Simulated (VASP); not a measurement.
Si3C:

```
Si C
1.0
     2.74344    0.00000    0.00000
     0.00000    2.74344    0.00000
     0.00000    0.00000    7.75961
Si C
3 1
Direct
  0.00000 0.00000 0.00000
  0.50000 0.50000 0.25000
  0.50000 0.50000 0.75000
  0.00000 0.00000 0.50000
```

| Property | Result |
| --- | --- |
| Program | VASP 6.6.1 |
| Task | relaxation of cell and atoms |
| Functional | PBE |
| Potentials or basis | VASP PAW PBE potentials, release 64 (Si, C) |
| Cutoff | 600 eV |
| k mesh | 6 × 6 × 2 |
| Occupations | gaussian, width 0.1 eV |
| Spin | no spin polarisation |

At the start: pressure -10.6 GPa; volume 14.60 Å³/atom.

Problem. How do energy, volume and symmetry change on relaxing?

Solution. Over 20 steps the energy falls by 480.3 meV/atom and the volume is 11.69 Å³/atom (-19.9 %); space group P4/mmm (No. 123, to 0.1 Å) before and after.

Step by step:
```csv
step,energy change (eV),largest force (eV/Å),pressure (GPa),volume (Å³)
1,0.0000,1.0343,-10.64,58.40
2,-0.6309,1.4561,-3.20,50.54
3,-0.8017,2.3113,12.13,43.68
4,-1.0835,2.1003,13.93,42.21
5,-0.9612,1.8549,41.33,37.82
6,-1.1339,1.7707,20.04,40.95
7,-1.2245,1.4376,23.69,40.08
8,-1.2329,0.6298,30.55,38.96
9,-1.6018,1.7651,18.71,41.69
10,-1.6017,1.7827,18.65,41.71
11,-1.8735,0.4503,5.14,44.52
12,-1.9033,0.2482,0.45,46.13
13,-1.9038,0.1671,0.98,45.94
14,-1.9106,0.0367,0.64,46.18
15,-1.9139,0.2092,0.21,46.44
16,-1.9139,0.2305,0.14,46.48
17,-1.9165,0.1926,-0.12,46.61
18,-1.9196,0.1012,-0.66,46.94
19,-1.9199,0.0643,-0.82,47.05
20,-1.9211,0.0249,-0.16,46.76
```

Final structure:
```
CELL_PARAMETERS angstrom
2.83861 0.00000 0.00000
0.00000 2.83861 0.00000
0.00000 0.00000 5.80302
ATOMIC_POSITIONS crystal
Si 0.00000 0.00000 0.00000
Si 0.50000 0.50000 0.29737
Si 0.50000 0.50000 0.70263
C 0.00000 0.00000 0.50000
```

Caveat: the k points lie up to 0.54 Å⁻¹ apart in the final cell; the volume moved by over 15 % at a fixed basis, so the end points are rough; the highest band is partly filled, so the run has too few bands.

The PBE cell relaxation behind this (4 atoms in its input) took 76 s of wall time on one MPI rank of Intel Xeon 6975P-C (Granite Rapids). Launch command: `mpirun -np 1 vasp_std > vasp.out`. The host was shared, so the time is rough.
